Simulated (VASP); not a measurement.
# AlBPN (an interface model) (v.c) in VASP: a series of runs

AlBPN (an interface model) (v.c) is run at these levels: PBE; tasks: single point.

Program: VASP 6.6.1. These are calculated values, not measurements. Logs are shortened: lines on timing, memory, paths and dates and some standing lists are left out, and cuts for length are marked.

### Step 1. The cell of the first run

The cell holds layers of an interface, 8 atoms: a = 3.216 Å, b = 4.548 Å, c = 6.291 Å, α = 90.00°, β = 90.00°, γ = 90.00°.

### Step 2. Single point, PBE

INCAR

```
SYSTEM = AlBPN
PREC     = Accurate       ! precision mode
ENCUT    = 520            ! plane-wave cutoff, eV
EDIFF    = 1E-6           ! SCF threshold, eV
ISMEAR   = 0              ! smearing method
SIGMA    = 0.03           ! smearing width, eV
LREAL    = .FALSE.        ! projectors in reciprocal space
LASPH    = .TRUE.         ! aspherical terms in the spheres
NELM     = 120            ! most SCF steps
ALGO     = Normal         ! electronic algorithm
ISIF     = 2              ! what is computed and relaxed
LWAVE    = .FALSE.        ! write WAVECAR
LCHARG   = .FALSE.        ! write CHGCAR
GGA      = PE             ! functional
NBANDS   = 26             ! bands
GGA_COMPAT= .FALSE.
```

KPOINTS

```
Automatic mesh
0
G
  8 6 4
  0 0 0
```

POSCAR

```
AlBPN
1.0
    3.2160327198      0.0000000000      0.0000000000
    0.0000000000      4.5481570196      0.0000000000
    0.0000000000      0.0000000000      6.2907641764
B P Al N
2 2 2 2
Direct
    0.0000000000      0.0000000000      0.0000000000
    0.5000000000      0.5000000000      0.2556216074
    0.5000000000      0.2500000000      0.0000000000
    0.0000000000      0.7500000000      0.2556216074
    0.0000000000      0.0000000000      0.5057104608
    0.5000000000      0.5000000000      0.7499111466
    0.5000000000      0.2500000000      0.5057104608
    0.0000000000      0.7500000000      0.7499111466
```

Potentials or basis: VASP PAW PBE potentials, release 64 (B, P, Al, N).

Launch:

```
$ cat potpaw_PBE.64/B/POTCAR potpaw_PBE.64/P/POTCAR potpaw_PBE.64/Al/POTCAR potpaw_PBE.64/N/POTCAR > POTCAR
$ mpirun -np 1 vasp_std > vasp.out
```

OUTCAR:

```text
SYSTEM = AlBPN
   PREC = Accurate
   ENCUT = 520
   EDIFF = 1E-6
   ISMEAR = 0
   LREAL = .FALSE.
   LASPH = .TRUE.
   NELM = 120
   ISIF = 2
   GGA = PE

 ion  position               nearest neighbor table
   1  0.000  0.000  0.000-   8 1.94   3 1.97   3 1.97   4 1.97
   2  0.500  0.500  0.256-   7 1.94   4 1.97   4 1.97   3 1.97
   3  0.500  0.250  0.000-   6 1.94   1 1.97   1 1.97   2 1.97
   4  0.000  0.750  0.256-   5 1.94   2 1.97   2 1.97   1 1.97
   5  0.000  0.000  0.506-   8 1.91   4 1.94   7 1.97   7 1.97   6 3.18   6 3.18   6 3.18   6 3.18

   6  0.500  0.500  0.750-   7 1.91   3 1.94   8 1.97   8 1.97   5 3.18   5 3.18   5 3.18   5 3.18

   7  0.500  0.250  0.506-   6 1.91   2 1.94   5 1.97   5 1.97
   8  0.000  0.750  0.750-   5 1.91   1 1.94   6 1.97   6 1.97

  LATTYP: Found a simple orthorhombic cell.
 ALAT       =     3.2160327198
 B/A-ratio  =     1.4142135407
 C/A-ratio  =     1.9560634871

  Lattice vectors:

 A1 = (   3.2160327198,   0.0000000000,   0.0000000000)
 A2 = (   0.0000000000,   4.5481570196,   0.0000000000)
 A3 = (   0.0000000000,   0.0000000000,   6.2907641764)

Analysis of symmetry for initial positions (statically):
=====================================================================
 Subroutine PRICEL returns:
 Original cell was already a primitive cell.

 Routine SETGRP: Setting up the symmetry group for a
 simple orthorhombic supercell.

 Subroutine GETGRP returns: Found  4 space group operations
 (whereof  2 operations were pure point group operations)
 out of a pool of  8 trial point group operations.

The static configuration has the point symmetry C_1h.
 The point group associated with its full space group is C_2v.

Analysis of symmetry for dynamics (positions and initial velocities):
=====================================================================
 Subroutine PRICEL returns:
 Original cell was already a primitive cell.

 Routine SETGRP: Setting up the symmetry group for a
 simple orthorhombic supercell.

 Subroutine GETGRP returns: Found  4 space group operations
 (whereof  2 operations were pure point group operations)
 out of a pool of  8 trial point group operations.

The dynamic configuration has the point symmetry C_1h.
 The point group associated with its full space group is C_2v.

 Subroutine INISYM returns: Found  4 space group operations
 (whereof  2 operations are pure point group operations),
 and found     1 'primitive' translations

----------------------------------------------------------------------------------------

                                     Primitive cell

  volume of cell :      92.0151

  direct lattice vectors                    reciprocal lattice vectors
     3.216032720  0.000000000  0.000000000     0.310942110  0.000000000  0.000000000
     0.000000000  4.548157020  0.000000000     0.000000000  0.219869278  0.000000000
     0.000000000  0.000000000  6.290764176     0.000000000  0.000000000  0.158963199

  length of vectors
     3.216032720  4.548157020  6.290764176     0.310942110  0.219869278  0.158963199

  position of ions in fractional coordinates (direct lattice)
     0.000000000  0.000000000  0.000000000
     0.500000000  0.500000000  0.255621607
     0.500000000  0.250000000  0.000000000
     0.000000000  0.750000000  0.255621607
     0.000000000  0.000000000  0.505710461
     0.500000000  0.500000000  0.749911147
     0.500000000  0.250000000  0.505710461
     0.000000000  0.750000000  0.749911147

  ion indices of the primitive-cell ions
   primitive index   ion index
                 1           1
                 2           2
                 3           3
                 4           4
                 5           5
                 6           6
                 7           7
                 8           8

----------------------------------------------------------------------------------------

 KPOINTS: Automatic mesh

Automatic generation of k-mesh.
 Grid dimensions read from file:
 generate k-points for:    8    6    4

 Generating k-lattice:

  Cartesian coordinates                     Fractional coordinates (reciprocal lattice)
     0.038867764  0.000000000  0.000000000     0.125000000  0.000000000  0.000000000
     0.000000000  0.036644880  0.000000000     0.000000000  0.166666667  0.000000000
     0.000000000  0.000000000  0.039740800     0.000000000  0.000000000  0.250000000

  Length of vectors
     0.038867764  0.036644880  0.039740800

  Shift w.r.t. Gamma in fractional coordinates (k-lattice)
     0.000000000  0.000000000  0.000000000

 Subroutine IBZKPT returns following result:
 ===========================================

 Found     60 irreducible k-points:

 Following reciprocal coordinates:
            Coordinates               Weight
  0.000000  0.000000  0.000000      1.000000
  0.125000  0.000000  0.000000      2.000000
  0.250000  0.000000  0.000000      2.000000
  0.375000  0.000000  0.000000      2.000000
  0.500000  0.000000  0.000000      1.000000
  0.000000  0.166667  0.000000      2.000000
[... 16 lines left out ...]
  0.250000  0.000000  0.250000      4.000000
  0.375000  0.000000  0.250000      4.000000
 [... further k-points ...]
   k-points           NKPTS =     60   k-points in BZ     NKDIM =     60   number of bands    NBANDS=     26
   number of dos      NEDOS =    301   number of ions     NIONS =      8
   total plane-waves  NPLWV =  41472
   dimension x,y,z NGX =    24 NGY =   36 NGZ =   48
   dimension x,y,z NGXF=    48 NGYF=   72 NGZF=   96
   ions per type =               2   2   2   2
   NGX,Y,Z   is equivalent  to a cutoff of  12.41, 13.16, 12.68 a.u.
   NGXF,Y,Z  is equivalent  to a cutoff of  24.81, 26.32, 25.37 a.u.
 SYSTEM =  AlBPN
   PREC   = accura    normal or accurate (medium, high low for compatibility)
   ISTART =      0    job   : 0-new  1-cont  2-samecut
   ICHARG =      2    charge: 1-file 2-atom 10-const
   ISPIN  =      1    spin polarized calculation?
   LNONCOLLINEAR =      F non collinear calculations
   LSORBIT =      F    spin-orbit coupling
   LASPH  =      T    aspherical Exc in radial PAW
   ENCUT  =  520.0 eV  38.22 Ry    6.18 a.u.   5.98  8.46 11.70*2*pi/ulx,y,z
   NELM   =    120;   NELMIN=  2; NELMDL= -5     # of ELM steps
   EDIFF  = 0.1E-05   stopping-criterion for ELM
   LREAL  =      F    real-space projection
   EDIFFG = 0.1E-04   stopping-criterion for IOM
   NSW    =      0    number of steps for IOM
   IBRION =     -1    ionic relax: 0-MD 1-quasi-New 2-CG
   NFREE  =      0    steps in history (QN), initial steepest desc. (CG)
   ISIF   =      2    stress and relaxation
   ISYM   =      2    0-nonsym 1-usesym 2-fastsym
   POTIM  = 0.5000    time-step for ionic-motion
   TEBEG  =    0.0;   TEEND  =   0.0 temperature during run
   PSTRESS=    0.0 pullay stress
   NELECT =      32.0000    total number of electrons
   NUPDOWN=      -1.0000    fix difference up-down
   EMIN   =  10.00;   EMAX   =-10.00  energy-range for DOS
   EFERMI =   0.00;   METHOD = LEGACY
   ISMEAR =     0;   SIGMA  =   0.03  broadening in eV -4-tet -1-fermi 0-gaus
   EFERMI_NEDOS =   21; number of points for ismear=-14 and -15
   IALGO  =     38    algorithm
   IMIX   =      4    mixing-type and parameters
     AMIX     =   0.40;   BMIX     =  1.00
     AMIX_MAG =   1.60;   BMIX_MAG =  1.00
  volume/ion in A,a.u.               =      11.50        77.62
  Fermi-wavevector in a.u.,A,eV,Ry     =   1.151256  2.175557 18.033015  1.325389
  Thomas-Fermi vector in A             =   2.287914
   LORBIT       =      0    0 simple, 1 ext, 2 COOP (PROOUT), +10 PAW based schemes
   GGA     = PE    functional components
   LHFCALC =     F    Hartree Fock is set to
   AEXX    =    0.0000 exact exchange contribution
   IVDW    =     0    specifies the selected vdW correction
   LEPSILON=     F    determine dielectric tensor
   LRPA    =     F    only Hartree local field effects (RPA)
 non-spin polarized calculation
 Gauss-broadening in eV      SIGMA  =   0.03
  energy-cutoff  :      520.00
  volume of cell :       92.02
 maximum number of plane-waves:      2500
 NGX is ok and might be reduce to    24
   NGX = 11   NGY = 17   NGZ = 23

 number of electron      31.9999999 magnetization

 Free energy of the ion-electron system (eV)
  ---------------------------------------------------
  ext. energy  EPLUGINS =         0.00000000
  ---------------------------------------------------
  free energy    TOTEN  =       -50.18214259 eV

  energy without entropy =      -50.18214259  energy(sigma->0) =      -50.18214259

 E-fermi :   6.6939     XC(G=0): -10.7498

 val. band max:        6.5625904607   @ k =   0.0000   0.0000   0.0000
 cond. band min:       8.3208047714   @ k =   0.5000   0.0000   0.0000
 fundamental gap:      1.7582143107
 Fermi energy:         6.6939155023

 k-point     1 :       0.0000    0.0000    0.0000
  band No.  band energies     occupation
      1      -8.7377      2.00000
      2      -6.9098      2.00000
      3      -6.2741      2.00000
      4      -4.5214      2.00000
      5      -0.7668      2.00000
      6       0.8182      2.00000
[... 18 lines left out ...]
     25      13.9135      0.00000
     26      14.9997      0.00000

 k-point     2 :       0.1250    0.0000    0.0000
  band No.  band energies     occupation
      1      -8.5911      2.00000
      2      -6.8507      2.00000
      3      -6.1348      2.00000
      4      -4.4083      2.00000
      5      -0.6839      2.00000
      6       0.8451      2.00000
[... 18 lines left out ...]
     25      13.5252      0.00000
     26      14.6852      0.00000

 k-point     3 :       0.2500    0.0000    0.0000
  band No.  band energies     occupation
      1      -8.1767      2.00000
      2      -6.7314      2.00000
      3      -5.7331      2.00000
      4      -4.1341      2.00000
      5      -0.6750      2.00000
      6       0.7308      2.00000
[... 572 lines left out ...]
 k-point    23 :       0.2500    0.0000    0.2500
  band No.  band energies     occupation
      1      -8.0532      2.00000
      2      -6.9508      2.00000
      3      -5.8090      2.00000
      4      -3.9373      2.00000
      5      -0.6623      2.00000
      6       0.7622      2.00000
[... 18 lines left out ...]
     25      13.9764      0.00000
     26      14.7016      0.00000

 k-point    24 :       0.3750    0.0000    0.2500
  band No.  band energies     occupation
      1      -7.4972      2.00000
      2      -6.7754      2.00000
      3      -5.3273      2.00000
      4      -3.9455      2.00000
      5      -0.9522      2.00000
      6       0.2662      2.00000
[... 18 lines left out ...]
     25      13.8535      0.00000
     26      15.3638      0.00000

 [... further k-points ...]
[... 5 lines left out ...]
  --------------------------------------------------------------------------------------
  -------------------------------------------------------------------------------------
  Total       -2.7505540      5.6785431     16.5545526      0.0000000      0.0000000      0.0000000
  in kB      -47.8929345     98.8753865    288.2496022      0.0000000      0.0000000      0.0000000
  external PRESSURE =     113.0773514 kB  Pullay stress =       0.0000000 kB

 VOLUME and BASIS-vectors are now :
 -----------------------------------------------------------------------------
  energy-cutoff  :      520.00
  volume of cell :       92.02
      direct lattice vectors                 reciprocal lattice vectors
     3.216032720  0.000000000  0.000000000     0.310942110  0.000000000  0.000000000
     0.000000000  4.548157020  0.000000000     0.000000000  0.219869278  0.000000000
     0.000000000  0.000000000  6.290764176     0.000000000  0.000000000  0.158963199

 POSITION                                       TOTAL-FORCE (eV/Angst)
 -----------------------------------------------------------------------------------
      0.00000      0.00000      0.00000         0.000000     -1.512162     -1.665204
      1.60802      2.27408      1.60806         0.000000     -1.512162      1.665204
      1.60802      1.13704      0.00000         0.000000     -5.168695      6.771506
      0.00000      3.41112      1.60806         0.000000     -5.168695     -6.771506
      0.00000      0.00000      3.18131         0.000000      5.857128      7.004878
      1.60802      2.27408      4.71751         0.000000      5.857128     -7.004878
      1.60802      1.13704      3.18131         0.000000      0.823729     -1.430140
      0.00000      3.41112      4.71751         0.000000      0.823729      1.430140
 -----------------------------------------------------------------------------------
    total drift:                                0.000000      0.000288      0.000013

  FREE ENERGIE OF THE ION-ELECTRON SYSTEM (eV)
  ---------------------------------------------------
  free  energy   TOTEN  =       -50.1821425912 eV

  energy  without entropy=      -50.1821425912  energy(sigma->0) =      -50.18214259
```

Run time: 2.6 min. Hardware: 1 thread of Intel Xeon 8259CL, shared host; peak memory 0.28 GiB.

What came out:

- Free energy: -50.1821 eV
- Pressure: 11.3 GPa
- Largest force: 9.131 eV/Å
- Band gap on the k mesh: 1.76 eV, indirect (least direct gap 2.09 eV)

Forces in eV/Å, atoms in the order of the input:
```
B    0.000 -1.512 -1.665
B    0.000 -1.512  1.665
P    0.000 -5.169  6.772
P    0.000 -5.169 -6.772
Al   0.000  5.857  7.005
Al   0.000  5.857 -7.005
N    0.000  0.824 -1.430
N    0.000  0.824  1.430
```

Stress tensor (GPa, compression positive):
```
-4.79  0.00  0.00
 0.00  9.89  0.00
 0.00  0.00 28.82
```

### Step 3. Single point, PBE

This run uses another cell than the first one, of 11.60 Å³/atom, 1.008 times its volume.

INCAR

```
SYSTEM = AlBPN
PREC = Accurate
ENCUT = 520
EDIFF = 1E-6
ISMEAR = 0
SIGMA = 0.03
LREAL = .FALSE.
LASPH = .TRUE.
NELM = 120
ALGO = Normal
ISIF = 2
LWAVE = .FALSE.
LCHARG = .TRUE.
GGA = PE
LELF = .TRUE.
LVHAR = .TRUE.
NBANDS = 26
GGA_COMPAT = .FALSE.
```

KPOINTS

```
regular mesh
0
G
  8 6 4
  0 0 0
```

POSCAR

```
AlBPN
1.0
    3.2160327198      0.0000000000      0.0000000000
    0.0000000000      4.5481570196      0.0000000000
    0.0000000000      0.0000000000      6.3441342884
B P Al N
2 2 2 2
Direct
    0.0000000000     -0.0499847594     -0.0230992079
    0.5000000000      0.4500152406      0.2787208153
    0.5000000000      0.2050208270      0.0164211622
    0.0000000000      0.7050208270      0.2392004452
    0.0000000000      0.0544882871      0.5172049621
    0.5000000000      0.5544882871      0.7384166453
    0.5000000000      0.2904756453      0.5009380156
    0.0000000000      0.7904756453      0.7546835918
```

Potentials or basis: VASP PAW PBE potentials, release 64 (B, P, Al, N).

Launch:

```
$ cat potpaw_PBE.64/B/POTCAR potpaw_PBE.64/P/POTCAR potpaw_PBE.64/Al/POTCAR potpaw_PBE.64/N/POTCAR > POTCAR
$ mpirun -np 1 vasp_std > vasp.out
```

It took 2.9 min on 1 thread of Intel Xeon 8259CL, shared host; peak memory 0.28 GiB.

The run converged. Its results:

* Free energy: -54.2247 eV
* Pressure: -1.3 GPa
* Largest force: 0.026 eV/Å
* Band gap on the k mesh: 1.00 eV, indirect (least direct gap 1.45 eV)

Forces in eV/Å, atoms in the order of the input:
```
B    0.000  0.015  0.021
B    0.000  0.015 -0.021
P    0.000 -0.003 -0.003
P    0.000 -0.003  0.003
Al   0.000 -0.004 -0.002
Al   0.000 -0.004  0.002
N    0.000 -0.008  0.016
N    0.000 -0.008 -0.016
```

Stress tensor (GPa, compression positive):
```
-3.61  0.00  0.00
 0.00 -0.37  0.00
 0.00  0.00 -0.06
```

Levels at points of the mesh, in eV from the valence-band top:
```tsv
k point	band 14	band 15	band 16	band 17	band 18	band 19
(0.00, 0.00, 0.00)	-1.43	-0.60	-0.07	1.38	2.59	2.79
(0.50, 0.00, 0.00)	-3.76	-1.59	-1.59	1.00	1.00	2.57
(0.00, 0.50, 0.00)	-1.23	-1.13	-1.13	1.97	1.97	4.24
(0.50, 0.50, 0.00)	-2.03	-1.80	-1.80	3.54	3.54	4.64
(0.00, 0.00, 0.50)	-1.71	-1.03	0.00	2.32	2.72	3.84
(0.50, 0.00, 0.50)	-3.63	-2.70	-2.70	2.53	2.53	3.08
(0.00, 0.50, 0.50)	-1.55	-1.32	-1.32	2.73	2.73	4.33
(0.50, 0.50, 0.50)	-3.22	-2.32	-2.32	3.68	3.68	4.72
```
